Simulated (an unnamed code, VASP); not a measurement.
# WC in VASP and in the unnamed code

```
W C
1.0
     2.90050    0.00000    0.00000
    -1.45025    2.51191    0.00000
     0.00000    0.00000    2.82900
W C
1 1
Direct
  0.00000 0.00000 0.00000
  0.66667 0.33333 0.50000
```

Alike in both runs: task single point; functional PBE; k mesh 14 × 14 × 13; occupations fermi-dirac, width 0.05 eV; no spin polarisation.

|  | VASP | unnamed code |
| --- | --- | --- |
| version | VASP 6.6.1 | unnamed code |
| potentials or method | VASP PAW PBE potentials, release 64 (W_sv, C), cutoff 520 eV | all-electron LAPW, non-relativistic |

VASP gave:

```
pressure (GPa)                                                : 9.7
traceless stress, the component that is largest in VASP (GPa) : 0.74
```

Problem. What did the unnamed code give for the same quantities?

Solution. Pressure (GPa): 28.8; traceless stress, the component that is largest in VASP (GPa): -0.25.

One of these differences is far larger than is usual between the two programs; its cause wasn't traced. The unnamed code ran all-electron here, and VASP with PAW potentials.

Spin-orbit coupling is off throughout.
